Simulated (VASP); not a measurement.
Runs of VASP 6.6.1 on TeRu. The structure is that of space group Pm-3m (No. 221), or close to it. The cells are those of the table. 

| task | cell | k mesh | gap on the mesh (eV) | pressure (GPa) |
| --- | --- | --- | --- | --- |
| relaxation of cell and atoms | relaxed from a = 3.319 Å, 2 atoms | 16 × 16 × 16 | none | 0.0 |
| single point | a = 3.320 Å, 2 atoms | 16 × 16 × 16 | none | -0.1 |
| relaxation of cell and atoms | relaxed from a = 3.366, b = 3.366, c = 3.216 Å, 2 atoms | 6 × 6 × 6 | none | 0.0 |
| single point | a = 3.317, b = 3.317, c = 3.323 Å, 2 atoms | 6 × 6 × 6 | none | (a) |

Alike in all rows: level PBE; potentials or basis VASP PAW PBE potentials, release 64 (Te, Ru_pv); no spin polarisation; cutoff (eV) 500; smearing gaussian 0.1 eV.

Question: Estimate the missing entries.

Answer: (a) -0.5.

Caveats: spin-orbit coupling is left out, which moves the levels of the heavy elements; the relaxation stopped at its first step, so nothing moved (at least some runs).

A k mesh can miss the band edges, and the runs leave out spin-orbit coupling on Ru, Te.

A gap of «none» marks levels without a gap at the run's occupations.

Wall time of the runs with 2 atoms in the input: PBE single point (2 runs), 12 to 46 s each; PBE cell relaxation (2 runs), 31 to 43 s each. They ran on one MPI rank of Intel Xeon (Emerald Rapids) or Intel Xeon 8481C. Launch command: `mpirun -np 1 vasp_std > vasp.out`. Each time covers all that its run computed. The hosts were shared, so the times are rough.
